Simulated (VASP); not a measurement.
# SiH6O in VASP: a series of runs

Runs on SiH6O. Level: r2SCAN+D3(BJ). Tasks: single point.

All numbers are computed with VASP 6.6.1; they aren't measurements. Logs are shortened: lines on timing, memory, paths and dates and some standing lists are left out, and cuts for length are marked.

### 1 The cell of the first run

The cell holds a disordered packing, 40 atoms: a = 8.188 Å, b = 8.188 Å, c = 8.188 Å, α = 90.00°, β = 90.00°, γ = 90.00°.

### 2 Single point, r2SCAN+D3(BJ)

POSCAR

```
SiH6O
1.0
    8.1882440000      0.0000000000      0.0000000000
    0.0000000000      8.1882440000      0.0000000000
    0.0000000000      0.0000000000      8.1882440000
O H Si
5 30 5
Direct
    0.5774498171      0.5213327790      0.0951241805
    0.8772088375      0.5809792673      0.3708121057
    0.4340857454      0.3901080622      0.5353895170
    0.4723234921      0.6371329433      0.7698598137
    0.2618632273      0.3822675533      0.2391843721
    0.4673285261      0.4989958775      0.1474919409
    0.5486768592      0.5302235742     -0.0161328851
    0.8408396232      0.6787902266      0.3285930414
    0.7750623943      0.5240806209      0.3903278896
    0.3648645546      0.3969837733      0.4465548413
    0.3983271627      0.2987087341      0.6018018027
    0.3589780666      0.6671882274      0.7840631032
    0.4671209114      0.5499347601      0.6817823211
    0.1642232449      0.4444176309      0.2121333951
    0.2427748856      0.2740880707      0.2062713324
    0.7664036392      0.1836413277      0.0416939212
    0.8550551254      0.2140141403      0.3149759582
    0.5595583131      0.1751779747      0.2722806013
    0.7413799589     -0.0464568472      0.2281563666
    0.0552133034      0.8588410409      0.2587001560
    0.2966936501      0.7114834389      0.2592252991
    0.3155743771      0.9902855850      0.3482065263
    0.1928130134      0.7993288915      0.5219189853
    0.0765731944      0.1361586196      1.0079450490
    0.1553568751      0.1279517318      0.7153182050
    0.3579399930      0.1641743944      0.9379911004
    0.2218057987     -0.0997527675      0.9134192875
    0.8459933534      0.6842004220      0.8869667294
    0.8807382877      0.3950663903      0.8094043118
    1.1163687843      0.5696703713      0.8197239848
    0.9726016958      0.4928162864      1.0712431139
    0.6463412668     -0.0634324038      0.8748640124
    0.7474740616     -0.1124783287      0.5924835655
    0.4673407387     -0.0390315677      0.6226854012
    0.7012492544      0.1481880608      0.6661379412
    0.7291429029      0.1359387922      0.2139652897
    0.2123410099      0.8460299913      0.3439198930
    0.2003359939      0.0814582467      0.8805306730
    0.9555650760      0.5379297442      0.8949049393
    0.6340309351     -0.0202851796      0.6998448019
```

INCAR.step1

```
SYSTEM = SiH6O
ALGO = Normal ; EDIFF = 1E-5
ENCUT = 580 ; GGA = PE
GGA_COMPAT = .False. ; ISMEAR = -1
LASPH = .True. ; LCHARG = .False.
LREAL = Auto ; LWAVE = .True.
NBANDS = 66 ; NELM = 120
PREC = Accurate ; SIGMA = 0.02
```

INCAR.step2

```
SYSTEM = SiH6O
ALGO = Normal ; EDIFF = 1E-6
ENCUT = 580 ; GGA_COMPAT = .False.
ISIF = 2 ; ISMEAR = -1
ISTART = 1 ; IVDW = 12
LASPH = .True. ; LCHARG = .False.
LMIXTAU = .True. ; LREAL = Auto
LWAVE = .False. ; METAGGA = R2SCAN
NBANDS = 66 ; NELM = 120
PREC = Accurate ; SIGMA = 0.02
VDW_A1 = 0.49484001 ; VDW_A2 = 5.73083694
VDW_S6 = 1.0 ; VDW_S8 = 0.78981345
```

KPOINTS

```
k-points
0
Gamma
  1 1 1
  0 0 0
```

Potentials or basis: VASP PAW PBE potentials, release 64 (O, H, Si).

Run with:

```
$ cat potpaw_PBE.64/O/POTCAR potpaw_PBE.64/H/POTCAR potpaw_PBE.64/Si/POTCAR > POTCAR
$ cp INCAR.step1 INCAR
$ mpirun -np 1 vasp_gam > vasp.out
$ cp INCAR.step2 INCAR
$ mpirun -np 1 vasp_gam > vasp.out
```

OUTCAR:

```text
SYSTEM = SiH6O
   EDIFF = 1E-6
   ENCUT = 580
   ISIF = 2
   ISMEAR = -1
   ISTART = 1
   IVDW = 12
   LASPH = .True.
   LREAL = Auto
   METAGGA = R2SCAN
   NELM = 120
   PREC = Accurate
 IVDW          = 12

 ion  position               nearest neighbor table
   1  0.577  0.521  0.095-   7 0.94   6 1.02
   2  0.877  0.581  0.371-   8 0.92   9 0.97
   3  0.434  0.390  0.535-  10 0.92  11 0.97
   4  0.472  0.637  0.770-  12 0.97  13 1.02
   5  0.262  0.382  0.239-  15 0.94  14 0.97
   6  0.467  0.499  0.147-   1 1.02
   7  0.549  0.530  0.984-   1 0.94
   8  0.841  0.679  0.329-   2 0.92
   9  0.775  0.524  0.390-   2 0.97
  10  0.365  0.397  0.447-   3 0.92
  11  0.398  0.299  0.602-   3 0.97
[... 22 lines left out ...]
  34  0.467  0.961  0.623-  40 1.51
  35  0.701  0.148  0.666-  40 1.51
  36  0.729  0.136  0.214-  17 1.47  16 1.50  19 1.50  18 1.50
  37  0.212  0.846  0.344-  22 1.45  20 1.47  21 1.47  23 1.52
  38  0.200  0.081  0.881-  25 1.45  27 1.52  24 1.52  26 1.53
  39  0.956  0.538  0.895-  30 1.48  29 1.49  31 1.50  28 1.50
  40  0.634  0.980  0.700-  32 1.48  33 1.49  35 1.51  34 1.51

  LATTYP: Found a simple cubic cell.
 ALAT       =     8.1882440000

  Lattice vectors:

 A1 = (   8.1882440000,   0.0000000000,   0.0000000000)
 A2 = (   0.0000000000,   8.1882440000,   0.0000000000)
 A3 = (   0.0000000000,   0.0000000000,   8.1882440000)

Analysis of symmetry for initial positions (statically):
=====================================================================
 Subroutine PRICEL returns:
 Original cell was already a primitive cell.

 Routine SETGRP: Setting up the symmetry group for a
 simple cubic supercell.

 Subroutine GETGRP returns: Found  1 space group operations
 (whereof  1 operations were pure point group operations)
 out of a pool of 48 trial point group operations.

The static configuration has the point symmetry C_1 .

Analysis of symmetry for dynamics (positions and initial velocities):
=====================================================================
 Subroutine PRICEL returns:
 Original cell was already a primitive cell.

 Routine SETGRP: Setting up the symmetry group for a
 simple cubic supercell.

 Subroutine GETGRP returns: Found  1 space group operations
 (whereof  1 operations were pure point group operations)
 out of a pool of 48 trial point group operations.

The dynamic configuration has the point symmetry C_1 .

 Subroutine INISYM returns: Found  1 space group operations
 (whereof  1 operations are pure point group operations),
 and found     1 'primitive' translations

----------------------------------------------------------------------------------------

                                     Primitive cell

  volume of cell :     549.0000

  direct lattice vectors                    reciprocal lattice vectors
     8.188244000  0.000000000  0.000000000     0.122126307  0.000000000  0.000000000
     0.000000000  8.188244000  0.000000000     0.000000000  0.122126307  0.000000000
     0.000000000  0.000000000  8.188244000     0.000000000  0.000000000  0.122126307

  length of vectors
     8.188244000  8.188244000  8.188244000     0.122126307  0.122126307  0.122126307

  position of ions in fractional coordinates (direct lattice)
     0.577449817  0.521332779  0.095124181
     0.877208837  0.580979267  0.370812106
     0.434085745  0.390108062  0.535389517
     0.472323492  0.637132943  0.769859814
     0.261863227  0.382267553  0.239184372
     0.467328526  0.498995878  0.147491941
[... 32 lines left out ...]
     0.955565076  0.537929744  0.894904939
     0.634030935  0.979714820  0.699844802

  ion indices of the primitive-cell ions
   primitive index   ion index
                 1           1
                 2           2
                 3           3
                 4           4
                 5           5
                 6           6
[... 32 lines left out ...]
                39          39
                40          40

----------------------------------------------------------------------------------------

 KPOINTS: k-points

Automatic generation of k-mesh.
 Grid dimensions read from file:
 generate k-points for:    1    1    1

 Generating k-lattice:

  Cartesian coordinates                     Fractional coordinates (reciprocal lattice)
     0.122126307  0.000000000  0.000000000     1.000000000  0.000000000  0.000000000
     0.000000000  0.122126307  0.000000000     0.000000000  1.000000000  0.000000000
     0.000000000  0.000000000  0.122126307     0.000000000  0.000000000  1.000000000

  Length of vectors
     0.122126307  0.122126307  0.122126307

  Shift w.r.t. Gamma in fractional coordinates (k-lattice)
     0.000000000  0.000000000  0.000000000

 Subroutine IBZKPT returns following result:
 ===========================================

 Found      1 irreducible k-points:

 Following reciprocal coordinates:
            Coordinates               Weight
  0.000000  0.000000  0.000000      1.000000
   k-points           NKPTS =      1   k-points in BZ     NKDIM =      1   number of bands    NBANDS=     66
   number of dos      NEDOS =    301   number of ions     NIONS =     40
   total plane-waves  NPLWV = 262144
   dimension x,y,z NGX =    64 NGY =   64 NGZ =   64
   dimension x,y,z NGXF=   128 NGYF=  128 NGZF=  128
   ions per type =               5  30   5
   NGX,Y,Z   is equivalent  to a cutoff of  12.99, 12.99, 12.99 a.u.
   NGXF,Y,Z  is equivalent  to a cutoff of  25.99, 25.99, 25.99 a.u.
 SYSTEM =  SiH6O
   PREC   = accura    normal or accurate (medium, high low for compatibility)
   ISTART =      1    job   : 0-new  1-cont  2-samecut
   ICHARG =      0    charge: 1-file 2-atom 10-const
   ISPIN  =      1    spin polarized calculation?
   LNONCOLLINEAR =      F non collinear calculations
   LSORBIT =      F    spin-orbit coupling
   LASPH  =      T    aspherical Exc in radial PAW
   ENCUT  =  580.0 eV  42.63 Ry    6.53 a.u.  16.08 16.08 16.08*2*pi/ulx,y,z
   NELM   =    120;   NELMIN=  2; NELMDL=  0     # of ELM steps
   EDIFF  = 0.1E-05   stopping-criterion for ELM
   LREAL  =      T    real-space projection
   EDIFFG = 0.1E-04   stopping-criterion for IOM
   NSW    =      0    number of steps for IOM
   IBRION =     -1    ionic relax: 0-MD 1-quasi-New 2-CG
   NFREE  =      0    steps in history (QN), initial steepest desc. (CG)
   ISIF   =      2    stress and relaxation
   ISYM   =      2    0-nonsym 1-usesym 2-fastsym
   POTIM  = 0.5000    time-step for ionic-motion
   TEBEG  =    0.0;   TEEND  =   0.0 temperature during run
   PSTRESS=    0.0 pullay stress
   NELECT =      80.0000    total number of electrons
   NUPDOWN=      -1.0000    fix difference up-down
   EMIN   =  10.00;   EMAX   =-10.00  energy-range for DOS
   EFERMI =   0.00;   METHOD = LEGACY
   ISMEAR =    -1;   SIGMA  =   0.02  broadening in eV -4-tet -1-fermi 0-gaus
   EFERMI_NEDOS =   21; number of points for ismear=-14 and -15
   IALGO  =     38    algorithm
   IMIX   =      4    mixing-type and parameters
     AMIX     =   0.40;   BMIX     =  1.00
     AMIX_MAG =   1.60;   BMIX_MAG =  1.00
  volume/ion in A,a.u.               =      13.72        92.62
  Fermi-wavevector in a.u.,A,eV,Ry     =   0.861484  1.627969 10.097635  0.742155
  Thomas-Fermi vector in A             =   1.979145
   LORBIT       =      0    0 simple, 1 ext, 2 COOP (PROOUT), +10 PAW based schemes
   METAGGA = R2SCAN    functional components
   LHFCALC =     F    Hartree Fock is set to
   AEXX    =    0.0000 exact exchange contribution
   IVDW    =    12    specifies the selected vdW correction
   LEPSILON=     F    determine dielectric tensor
   LRPA    =     F    only Hartree local field effects (RPA)
 non-spin polarized calculation
  energy-cutoff  :      580.00
  volume of cell :      549.00
 maximum number of plane-waves:      8683
   NGX = 33   NGY = 33   NGZ = 33

 number of electron      79.9999987 magnetization

 Free energy of the ion-electron system (eV)
  ---------------------------------------------------
  ext. energy  EPLUGINS =         0.00000000
  ---------------------------------------------------
  free energy    TOTEN  =      -190.61859957 eV

  energy without entropy =     -190.61859957  energy(sigma->0) =     -190.61859957

 E-fermi :  -2.9854     XC(G=0):  -6.4214

 val. band max:       -3.5610493963   @ k =   0.0000   0.0000   0.0000
 cond. band min:       1.6974320347   @ k =   0.0000   0.0000   0.0000
 fundamental gap:      5.2584814310
 Fermi energy:        -2.9853825293

 k-point     1 :       0.0000    0.0000    0.0000
  band No.  band energies     occupation
      1     -24.4049      2.00000
      2     -23.9471      2.00000
      3     -23.4160      2.00000
      4     -22.9383      2.00000
      5     -22.4669      2.00000
      6     -11.4382      2.00000
[... 44 lines left out ...]
     51       3.7584      0.00000
     52       3.8140      0.00000
 [bands above 52 left out]

------------------------ aborting loop because EDIFF is reached ----------------------------------------

 Edisp (eV)   -0.82696

 E8    (eV) :    -0.1672

  FORCE on cell =-STRESS in cart. coord.  units (eV):
  Direction    XX          YY          ZZ          XY          YZ          ZX
  --------------------------------------------------------------------------------------
  -------------------------------------------------------------------------------------
  Total      -4.66714    -0.30533    -2.31820    -1.64725    -0.58045     3.12500
  in kB     -13.62037    -0.89105    -6.76533    -4.80726    -1.69395     9.11987
  external pressure =       -7.09 kB  Pullay stress =        0.00 kB

 VOLUME and BASIS-vectors are now :
 -----------------------------------------------------------------------------
  energy-cutoff  :      580.00
  volume of cell :      549.00
      direct lattice vectors                 reciprocal lattice vectors
     8.188244000  0.000000000  0.000000000     0.122126307  0.000000000  0.000000000
     0.000000000  8.188244000  0.000000000     0.000000000  0.122126307  0.000000000
     0.000000000  0.000000000  8.188244000     0.000000000  0.000000000  0.122126307

 POSITION                                       TOTAL-FORCE (eV/Angst)
 -----------------------------------------------------------------------------------
      4.72830      4.26880      0.77890        -1.517799     -0.583780      2.285790
      7.18280      4.75720      3.03630         0.381448     -2.218565      1.125673
      3.55440      3.19430      4.38390         1.743966     -0.285088      2.698713
      3.86750      5.21700      6.30380        -0.122655     -1.111637     -0.948096
      2.14420      3.13010      1.95850         0.127605      1.637857      0.429718
      3.82660      4.08590      1.20770         1.758778      0.154269     -0.666103
[... 32 lines left out ...]
      7.82440      4.40470      7.32770        -0.714371     -0.190751      0.267032
      5.19160      8.02214      5.73050         0.348148      0.198816     -0.901025
 -----------------------------------------------------------------------------------
    total drift:                               -0.000206      0.002299      0.003940

  FREE ENERGIE OF THE ION-ELECTRON SYSTEM (eV)
  ---------------------------------------------------
  free  energy   TOTEN  =      -191.4455578493 eV

  energy  without entropy=     -191.4455578493  energy(sigma->0) =     -191.44555785
```

Wall time 5.3 min (1 thread of Intel Xeon (Emerald Rapids), shared host); peak memory 0.62 GiB.

What came out:

| Property | Result |
| --- | --- |
| Free energy | -191.4456 eV |
| Pressure | -0.7 GPa |
| Largest force | 3.226 eV/Å |
| Band gap on the k mesh | 5.26 eV |
| Dispersion energy per atom | -0.021 eV |

Forces on the atoms (eV/Å):
```
O   -1.518 -0.584  2.286
O    0.381 -2.219  1.126
O    1.744 -0.285  2.699
O   -0.123 -1.112 -0.948
O    0.128  1.638  0.430
H    1.759  0.154 -0.666
H   -0.232  0.432 -1.601
H   -0.661  2.355 -1.087
H    0.309 -0.157 -0.027
H   -1.793  0.102 -2.313
H    0.126  0.215 -0.328
H    0.126  0.030  0.014
H    0.009  0.993  0.822
H    0.089 -0.239  0.130
H   -0.276 -1.298 -0.492
H   -0.295 -0.061  0.279
H    0.084  0.067  0.277
H    0.449  0.117 -0.242
H    0.111  0.252 -0.027
H   -0.199  0.408  0.010
H    0.233  0.009 -0.013
H    0.115  0.602 -0.324
H   -0.143  0.093 -0.556
H    0.213 -0.082 -0.612
H   -0.123  0.032 -0.421
H   -0.514 -0.276 -0.488
H   -0.079  0.525 -0.431
H    0.344 -0.255 -0.081
H    0.095  0.272  0.076
H    0.130  0.069  0.023
H    0.159  0.083 -0.300
H   -0.152 -0.016 -0.177
H   -0.077 -0.390  0.240
H    0.326  0.237  0.467
H   -0.479 -0.119  0.369
Si  -0.364 -0.311 -0.301
Si  -0.064 -1.070  0.893
Si   0.529 -0.221  1.928
Si  -0.714 -0.191  0.267
Si   0.348  0.199 -0.901
```

Stress tensor (GPa, compression positive):
```
-1.36 -0.48  0.91
-0.48 -0.09 -0.17
 0.91 -0.17 -0.68
```

Levels at points of the mesh, in eV from the valence-band top:
```tsv
k point	band 36	band 37	band 38	band 39	band 40	band 41	band 42	band 43	band 44	band 45
(0.00, 0.00, 0.00)	-1.32	-1.06	-0.56	-0.46	0.00	5.26	5.87	6.06	6.15	6.45
```

Caveat: the k points lie up to 0.77 Å⁻¹ apart; the PAW data sets were made with another functional, which shifts forces and pressure a little.

(Part 1 of 2 ends here.)
